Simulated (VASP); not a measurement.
# MgS: single point with PBEsol

Crystal: MgS.

```
CELL_PARAMETERS angstrom
3.99625 0.00000 0.00000
0.00000 5.65155 0.00000
0.00000 0.00000 3.99625
ATOMIC_POSITIONS crystal
Mg 0.00000 0.00000 0.00000
Mg 0.50000 0.50000 0.50000
S 0.50000 0.25000 0.00000
S 0.00000 0.75000 0.50000
```

* Program: VASP 6.6.1
* Task: single point
* Functional: PBEsol
* Potentials or basis: VASP PAW PBE potentials, release 64 (Mg, S)
* Cutoff: 600 eV
* k mesh: 6 × 4 × 6
* Occupations: gaussian, width 0.02 eV
* Spin: no spin polarisation
* Dipole correction: no
* Further INCAR settings: ALGO = Normal; EDIFF = 1e-06; NBANDS = 16

```json
{
 "Pressure": "-0.1 GPa",
 "Band gap on the k mesh": "3.32 eV"
}
```

Levels at points of the mesh, in eV from the valence-band top:
```tsv
k point	band 4	band 5	band 6	band 7	band 8	band 9	band 10	band 11	band 12	band 13
(0.00, 0.00, 0.00)	-1.06	-1.06	0.00	0.00	0.00	3.32	3.71	5.55	7.89	7.89
(0.50, 0.00, 0.00)	-2.48	-1.43	-1.43	-0.35	-0.35	6.28	6.28	6.71	6.71	7.90
(0.00, 0.50, 0.00)	-1.79	-0.58	-0.58	-0.58	-0.58	5.03	5.03	6.45	6.45	8.31
(0.50, 0.50, 0.00)	-3.20	-0.33	-0.33	-0.33	-0.33	5.01	5.01	7.55	7.55	7.55
(0.50, 0.00, 0.50)	-2.87	-1.06	-1.06	-1.06	-1.06	3.71	3.71	5.55	5.55	11.08
(0.50, 0.50, 0.50)	-2.33	-1.89	-1.89	-1.37	-1.37	5.39	5.39	7.92	7.92	8.08
```

It took 42 s on 1 thread of Intel Xeon 8481C, on a shared host, peak memory 0.23 GiB.

Caveat: the PAW data sets were made with another functional, which shifts forces and pressure a little. A k mesh can miss the band edges.
